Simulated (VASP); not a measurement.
# Ge (P6_3mc) in VASP: a series of runs, part 2 of 2

VASP 6.6.1. The steps go on from the part before.

### Step 3. Single point, LDA

This run uses another cell than the first one, of 37.49 Å³/atom.

INCAR

```
ALGO = Normal
EDIFF = 1E-6
ENCUT = 520
ISIF = 2
ISMEAR = -1
LASPH = T
LCHARG = F
LREAL = F
LWAVE = F
NBANDS = 36
NELM = 60
PREC = Accurate
SIGMA = 0.05
```

KPOINTS

```
k-points
0
Gamma
  8 8 3
```

POSCAR

```
Ge
1.0
    3.9956626301      0.0000000000      0.0000000000
   -1.9978313150      3.4603453426      0.0000000000
    0.0000000000      0.0000000000     10.8447818813
Ge
4
Direct
    0.6666666667      0.3333333333      0.4148480000
    0.3333333333      0.6666666667      0.9148480000
    0.0000000000      0.0000000000      0.4774520000
    0.0000000000      0.0000000000      0.9774520000
```

Potentials or basis: VASP PAW LDA potentials, release 64 (Ge_d).

On the command line:

```
cat potpaw_LDA.64/Ge_d/POTCAR > POTCAR
mpirun -np 1 vasp_std > vasp.out
```

OUTCAR:

```text
EDIFF = 1E-6
   ENCUT = 520
   ISIF = 2
   ISMEAR = -1
   LASPH = T
   LREAL = F
   NELM = 60
   PREC = Accurate

 ion  position               nearest neighbor table
   1  0.667  0.333  0.415-   3 2.40   3 2.40   3 2.40
   2  0.333  0.667  0.915-   4 2.40   4 2.40   4 2.40
   3  0.000  0.000  0.477-   1 2.40   1 2.40   1 2.40
   4  0.000  0.000  0.977-   2 2.40   2 2.40   2 2.40

  LATTYP: Found a hexagonal cell.
 ALAT       =     3.9956626301
 C/A-ratio  =     2.7141385260

  Lattice vectors:

 A1 = (   3.9956626301,   0.0000000000,   0.0000000000)
 A2 = (  -1.9978313150,   3.4603453426,   0.0000000000)
 A3 = (   0.0000000000,   0.0000000000,  10.8447818813)

Analysis of symmetry for initial positions (statically):
=====================================================================
 Subroutine PRICEL returns:
 Original cell was already a primitive cell.

 Routine SETGRP: Setting up the symmetry group for a
 hexagonal supercell.

 Subroutine GETGRP returns: Found 12 space group operations
 (whereof  6 operations were pure point group operations)
 out of a pool of 24 trial point group operations.

The static configuration has the point symmetry C_3v.
 The point group associated with its full space group is C_6v.

Analysis of symmetry for dynamics (positions and initial velocities):
=====================================================================
 Subroutine PRICEL returns:
 Original cell was already a primitive cell.

 Routine SETGRP: Setting up the symmetry group for a
 hexagonal supercell.

 Subroutine GETGRP returns: Found 12 space group operations
 (whereof  6 operations were pure point group operations)
 out of a pool of 24 trial point group operations.

The dynamic configuration has the point symmetry C_3v.
 The point group associated with its full space group is C_6v.

 Subroutine INISYM returns: Found 12 space group operations
 (whereof  6 operations are pure point group operations),
 and found     1 'primitive' translations

----------------------------------------------------------------------------------------

                                     Primitive cell

  volume of cell :     149.9440

  direct lattice vectors                    reciprocal lattice vectors
     3.995662630  0.000000000  0.000000000     0.250271380  0.144494249  0.000000000
    -1.997831315  3.460345343  0.000000000     0.000000000  0.288988497  0.000000000
     0.000000000  0.000000000 10.844781881     0.000000000  0.000000000  0.092210246

  length of vectors
     3.995662630  3.995662630 10.844781881     0.288988497  0.288988497  0.092210246

  position of ions in fractional coordinates (direct lattice)
     0.666666667  0.333333333  0.414848000
     0.333333333  0.666666667  0.914848000
     0.000000000  0.000000000  0.477452000
     0.000000000  0.000000000  0.977452000

  ion indices of the primitive-cell ions
   primitive index   ion index
                 1           1
                 2           2
                 3           3
                 4           4

----------------------------------------------------------------------------------------

 KPOINTS: k-points

Automatic generation of k-mesh.
 Grid dimensions read from file:
 generate k-points for:    8    8    3

 Generating k-lattice:

  Cartesian coordinates                     Fractional coordinates (reciprocal lattice)
     0.031283922  0.018061781  0.000000000     0.125000000  0.000000000  0.000000000
     0.000000000  0.036123562  0.000000000     0.000000000  0.125000000  0.000000000
     0.000000000  0.000000000  0.030736749     0.000000000  0.000000000  0.333333333

  Length of vectors
     0.036123562  0.036123562  0.030736749

  Shift w.r.t. Gamma in fractional coordinates (k-lattice)
     0.000000000  0.000000000  0.000000000

 Subroutine IBZKPT returns following result:
 ===========================================

 Found     20 irreducible k-points:

 Following reciprocal coordinates:
            Coordinates               Weight
  0.000000  0.000000  0.000000      1.000000
  0.125000  0.000000  0.000000      6.000000
  0.250000  0.000000  0.000000      6.000000
  0.375000  0.000000  0.000000      6.000000
  0.500000  0.000000  0.000000      3.000000
  0.125000  0.125000  0.000000      6.000000
[... 12 lines left out ...]
  0.250000  0.250000  0.333333     12.000000
  0.375000  0.250000  0.333333     12.000000
   k-points           NKPTS =     20   k-points in BZ     NKDIM =     20   number of bands    NBANDS=     36
   number of dos      NEDOS =    301   number of ions     NIONS =      4
   total plane-waves  NPLWV =  75600
   dimension x,y,z NGX =    30 NGY =   30 NGZ =   84
   dimension x,y,z NGXF=    60 NGYF=   60 NGZF=  168
   ions per type =               4
   NGX,Y,Z   is equivalent  to a cutoff of  12.48, 12.48, 12.88 a.u.
   NGXF,Y,Z  is equivalent  to a cutoff of  24.96, 24.96, 25.75 a.u.
 SYSTEM =  unknown system
   PREC   = accura    normal or accurate (medium, high low for compatibility)
   ISTART =      0    job   : 0-new  1-cont  2-samecut
   ICHARG =      2    charge: 1-file 2-atom 10-const
   ISPIN  =      1    spin polarized calculation?
   LNONCOLLINEAR =      F non collinear calculations
   LSORBIT =      F    spin-orbit coupling
   LASPH  =      T    aspherical Exc in radial PAW
   ENCUT  =  520.0 eV  38.22 Ry    6.18 a.u.   7.43  7.43 20.16*2*pi/ulx,y,z
   NELM   =     60;   NELMIN=  2; NELMDL= -5     # of ELM steps
   EDIFF  = 0.1E-05   stopping-criterion for ELM
   LREAL  =      F    real-space projection
   EDIFFG = 0.1E-04   stopping-criterion for IOM
   NSW    =      0    number of steps for IOM
   IBRION =     -1    ionic relax: 0-MD 1-quasi-New 2-CG
   NFREE  =      0    steps in history (QN), initial steepest desc. (CG)
   ISIF   =      2    stress and relaxation
   ISYM   =      2    0-nonsym 1-usesym 2-fastsym
   POTIM  = 0.5000    time-step for ionic-motion
   TEBEG  =    0.0;   TEEND  =   0.0 temperature during run
   PSTRESS=    0.0 pullay stress
   NELECT =      56.0000    total number of electrons
   NUPDOWN=      -1.0000    fix difference up-down
   EMIN   =  10.00;   EMAX   =-10.00  energy-range for DOS
   EFERMI =   0.00;   METHOD = LEGACY
   ISMEAR =    -1;   SIGMA  =   0.05  broadening in eV -4-tet -1-fermi 0-gaus
   EFERMI_NEDOS =   21; number of points for ismear=-14 and -15
   IALGO  =     38    algorithm
   IMIX   =      4    mixing-type and parameters
     AMIX     =   0.40;   BMIX     =  1.00
     AMIX_MAG =   1.60;   BMIX_MAG =  1.00
  volume/ion in A,a.u.               =      37.49       252.97
  Fermi-wavevector in a.u.,A,eV,Ry     =   1.178948  2.227888 18.910973  1.389917
  Thomas-Fermi vector in A             =   2.315267
   LORBIT       =      0    0 simple, 1 ext, 2 COOP (PROOUT), +10 PAW based schemes
   GGA     = CA    functional components
   LHFCALC =     F    Hartree Fock is set to
   AEXX    =    0.0000 exact exchange contribution
   IVDW    =     0    specifies the selected vdW correction
   LEPSILON=     F    determine dielectric tensor
   LRPA    =     F    only Hartree local field effects (RPA)
 non-spin polarized calculation
  energy-cutoff  :      520.00
  volume of cell :      149.94
 maximum number of plane-waves:      4078
 NGX is ok and might be reduce to    30

 number of electron      56.0000046 magnetization

 Free energy of the ion-electron system (eV)
  ---------------------------------------------------
  ext. energy  EPLUGINS =         0.00000000
  ---------------------------------------------------
  free energy    TOTEN  =       -18.36472103 eV

  energy without entropy =      -18.36455079  energy(sigma->0) =      -18.36463591

 E-fermi :   0.7682     XC(G=0):  -7.7267

 val. band max:        0.4402122171   @ k =   0.3750   0.2500   0.0000
 cond. band min:       1.1298426255   @ k =   0.3750   0.2500   0.3333
 fundamental gap:      0.6896304084
 Fermi energy:         0.7682329432

 k-point     1 :       0.0000    0.0000    0.0000
  band No.  band energies     occupation
      1     -23.8714      2.00000
      2     -23.8714      2.00000
      3     -23.8714      2.00000
      4     -23.8714      2.00000
      5     -23.8164      2.00000
      6     -23.8164      2.00000
[... 28 lines left out ...]
     35       4.7267      0.00000
     36       4.7267      0.00000
[... 710 lines left out ...]
      6     -23.8714      2.00000
[... 28 lines left out ...]
     35       7.0410      0.00000
     36       7.4585      0.00000

------------------------ aborting loop because EDIFF is reached ----------------------------------------

  FORCE on cell =-STRESS in cart. coord.  units (eV):
  Direction    XX          YY          ZZ          XY          YZ          ZX
  --------------------------------------------------------------------------------------
  -------------------------------------------------------------------------------------
  Total       -1.5731055     -1.5731055     -0.9426122     -0.0000000      0.0000000      0.0000000
  in kB      -16.8089025    -16.8089025    -10.0719733     -0.0000000      0.0000000      0.0000000
  external PRESSURE =     -14.5632594 kB  Pullay stress =       0.0000000 kB

 VOLUME and BASIS-vectors are now :
 -----------------------------------------------------------------------------
  energy-cutoff  :      520.00
  volume of cell :      149.94
      direct lattice vectors                 reciprocal lattice vectors
     3.995662630  0.000000000  0.000000000     0.250271380  0.144494249  0.000000000
    -1.997831315  3.460345343  0.000000000     0.000000000  0.288988497  0.000000000
     0.000000000  0.000000000 10.844781881     0.000000000  0.000000000  0.092210246

 POSITION                                       TOTAL-FORCE (eV/Angst)
 -----------------------------------------------------------------------------------
      1.99783      1.15345      4.49894         0.000000      0.000000      0.173743
     -0.00000      2.30690      9.92133        -0.000000     -0.000000      0.173743
      0.00000      0.00000      5.17786        -0.000000     -0.000000     -0.173743
      0.00000      0.00000     10.60025         0.000000      0.000000     -0.173743
 -----------------------------------------------------------------------------------
    total drift:                               -0.000000     -0.000000      0.000797

  FREE ENERGIE OF THE ION-ELECTRON SYSTEM (eV)
  ---------------------------------------------------
  free  energy   TOTEN  =       -18.3647210322 eV

  energy  without entropy=      -18.3645507857  energy(sigma->0) =      -18.36463591
```

OSZICAR:

```text
N       E                     dE             d eps       ncg     rms          rms(c)
DAV:   1     0.517179386044E+03    0.51718E+03   -0.28471E+04  1644   0.351E+03
DAV:   2     0.713560681708E+02   -0.44582E+03   -0.43560E+03  1440   0.793E+02
DAV:   3    -0.137004858498E+02   -0.85057E+02   -0.84249E+02  1672   0.205E+02
DAV:   4    -0.186472994354E+02   -0.49468E+01   -0.49335E+01  1636   0.574E+01
DAV:   5    -0.187923416187E+02   -0.14504E+00   -0.14501E+00  1660   0.108E+01    0.434E+00
DAV:   6    -0.185038089270E+02    0.28853E+00   -0.19031E-01  1628   0.413E+00    0.246E+00
DAV:   7    -0.183573021050E+02    0.14651E+00   -0.37146E-01  2080   0.405E+00    0.231E-01
DAV:   8    -0.183645343345E+02   -0.72322E-02   -0.64761E-02  1560   0.292E+00    0.175E-01
DAV:   9    -0.183646746026E+02   -0.14027E-03   -0.26374E-03  1824   0.130E+00    0.104E-01
DAV:  10    -0.183647068359E+02   -0.32233E-04   -0.68850E-04  1640   0.168E+00    0.274E-02
DAV:  11    -0.183647107694E+02   -0.39334E-05   -0.30798E-04  2252   0.660E-01    0.155E-02
DAV:  12    -0.183647163878E+02   -0.56184E-05   -0.11336E-04  2496   0.209E-01    0.774E-03
DAV:  13    -0.183647215405E+02   -0.51527E-05   -0.48794E-05  1540   0.765E-02    0.373E-03
DAV:  14    -0.183647210322E+02    0.50831E-06   -0.26961E-06  1068   0.164E-01
   1 F= -.18364721E+02 E0= -.18364636E+02  d E =-.170247E-03
```

stdout:

```text
POSCAR found type information on POSCAR Ge
 POSCAR found :  1 types and       4 ions
 scaLAPACK will be used
 LDA part: xc-table for (Slater(with rela. corr.)+CA(PZ))
 , standard interpolation
 POSCAR, INCAR and KPOINTS ok, starting setup
 FFT: planning ... GRIDC
 FFT: planning ... GRID_SOFT
 FFT: planning ... GRID
 WAVECAR not read
 entering main loop
```

Wall time 58 s (1 thread of Intel Xeon 6975P-C (Granite Rapids), shared host); peak memory 0.25 GiB.

What came out:

```
Free energy            : -18.3647 eV
Pressure               : -1.5 GPa
Largest force          : 0.174 eV/Å
Band gap on the k mesh : 0.69 eV (least direct gap 0.70 eV)
```

Forces on the atoms (eV/Å):
```
Ge   0.000  0.000  0.174
Ge   0.000  0.000  0.174
Ge   0.000  0.000 -0.174
Ge   0.000  0.000 -0.174
```

Stress tensor (GPa, compression positive):
```
-1.68  0.00  0.00
 0.00 -1.68  0.00
 0.00  0.00 -1.01
```

A k mesh can miss the band edges.
